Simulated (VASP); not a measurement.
Write the native input for VASP 6.6.1 that does the following.

* Task: single point
* Functional: PBE
* Potentials or basis: VASP PAW PBE potentials, release 64 (Ca_sv, F)
* Cutoff: 520 eV
* k mesh: 2 × 2 × 2
* Occupations: gaussian, width 0.01 eV
* Spin: no spin polarisation
* Dipole correction: no
* Further INCAR settings: ALGO = Normal; EDIFF = 1e-06; NBANDS = 33

The structure of CaF2 lies in POSCAR:

```
CaF2
1.0
    0.0000000000      5.4620000000      5.4620000000
    2.7310000000      0.0000000000      2.7310000000
    2.7310000000      2.7310000000      0.0000000000
Ca F
2 4
Direct
    0.0013634200      0.0043885024      0.0028103259
    0.4981193702     -0.0002365434      0.0027601611
    0.1231413402      0.2462841450      0.2459465397
    0.3768671732      0.7406874771      0.7498526181
    0.6234413219      0.2493264372      0.2471569022
    0.8776410655      0.7549434273      0.7452927499
```

These files were run (other wordings do the same):

INCAR

```
  PREC = Accurate
  ENCUT = 520
  EDIFF = 1E-6
  ISMEAR = 0
  SIGMA = 0.01
  LREAL = F
  LASPH = T
  NELM = 120
  ALGO = Normal
  ISIF = 2
  LWAVE = F
  LCHARG = T
  GGA = PE
  LELF = T
  LVHAR = T
  NBANDS = 33
  GGA_COMPAT = F
```

KPOINTS

```
Automatic mesh
0
Gamma
  2 2 2
```

Potentials or basis: VASP PAW PBE potentials, release 64 (Ca_sv, F).

Run with:

```console
$ cat potpaw_PBE.64/Ca_sv/POTCAR potpaw_PBE.64/F/POTCAR > POTCAR
$ mpirun -np 1 vasp_std > vasp.out
```

Results of the run:

```
Pressure               : 2.8 GPa
Largest force          : 0.291 eV/Å
Band gap on the k mesh : 7.26 eV
```

Caveat: the k points lie up to 0.95 Å⁻¹ apart, too coarse for converged energies, forces and pressures.

It took 27 s on 1 thread of Intel(R) Xeon(R) Platinum 8259CL CPU @ 2.50GHz (Skylake/Cascade Lake), with other jobs on the host, peak memory 0.21 GiB.
